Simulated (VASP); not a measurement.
A run of VASP 6.6.1 is set up as follows.

INCAR

```
PREC = Accurate
ENCUT = 520
EDIFF = 1E-6
ISMEAR = 0
SIGMA = 0.1
LREAL = False
LASPH = True
NELM = 100
ALGO = Normal
ISIF = 2
LWAVE = False
LCHARG = False
GGA = PE
NBANDS = 20
```

KPOINTS

```
Automatic mesh
0
Gamma
  6 14 10
```

The input POSCAR:

```
Te
1.0
    9.3982962078      0.0000000000      0.0000000000
    0.0000000000      3.1526429482      0.0000000000
    0.0000000000      0.0000000000      4.5024109051
Te
4
Direct
    0.7500000000      0.5000000000      0.4730240170
    0.2500000000      0.5000000000      0.5269759830
    0.0000000000      0.5000000000      0.0000000000
    0.5000000000      0.5000000000      0.0000000000
```

Potentials or basis: VASP PAW PBE potentials, release 64 (Te).

Launch:

```console
$ cat potpaw_PBE.64/Te/POTCAR > POTCAR
$ mpirun -np 1 vasp_std > vasp.out
```

Problem. What does it give for the pressure?

Solution. -0.7 GPa.

Problem. Predict the band gap on the k mesh.

Solution. Zero (bands 12 and 13 overlap by 3.80 eV).

Forces in eV/Å, atoms in the order of the input:
```
Te   0.000  0.000 -0.042
Te   0.000  0.000  0.042
Te   0.000  0.000  0.000
Te   0.000  0.000  0.000
```

Caveat: the cell differs from its parent crystal (strained); spin-orbit coupling is left out, which moves the levels of the heavy elements.

Cost: the PBE single point behind this (4 atoms in its input) took 3.7 min on one MPI rank of Intel Xeon Platinum 8488C (Sapphire Rapids). The host was shared, so the time is rough.
